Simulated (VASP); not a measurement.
# NbC2: single point with PBE

The system is NbC2.

```xyz
3
Lattice="2.6543 0.0000 0.0000 -1.3272 2.2987 0.0000 0.0000 0.0000 4.5782" Properties=species:S:1:pos:R:3 pbc="T T T"
Nb    0.0000    0.0000    0.0000
C     0.0000    1.5325    2.0512
C     1.3272    0.7662    2.5269
```

The cell was generated, and may not be a known phase.

- Program: VASP 6.6.1
- Task: single point
- Functional: PBE
- Potentials or basis: VASP PAW PBE potentials, release 64 (Nb_sv, C)
- Cutoff: 600 eV
- k mesh: 6 × 6 × 4
- Occupations: gaussian, width 0.2 eV
- Spin: no spin polarisation

- Pressure: -0.4 GPa
- Band gap on the k mesh: zero (an odd number of electrons rules out a gap without spin polarisation)

Stress tensor (GPa, compression positive):
```
-0.50  0.00  0.00
 0.00 -0.50  0.00
 0.00  0.00 -0.26
```

Levels at points of the mesh, in eV from the Fermi level:
```
           k point  band 7  band 8  band 9  band 10  band 11  band 12  band 13  band 14
(0.00, 0.00, 0.00)   -5.00   -3.27   -3.27    -0.26     0.21     0.21     3.70     3.70
(0.50, 0.00, 0.00)   -7.25   -5.95   -4.53    -1.92     1.55     1.77     3.02     5.42
(0.00, 0.00, 0.50)   -4.00   -3.10   -3.10    -0.14    -0.14     1.33     2.76     2.76
(0.50, 0.00, 0.50)   -6.14   -5.64   -4.79    -2.89    -1.08     2.86     3.68     4.98
```

It took 12 s on 1 thread of Intel Xeon 8481C (shared host), peak memory 0.16 GiB.

Caveat: the k points lie up to 0.46 Å⁻¹ apart, too coarse for converged energies and pressures of a metal; an odd number of electrons without spin polarisation forces a metal; a magnetic or distorted state may lie lower.
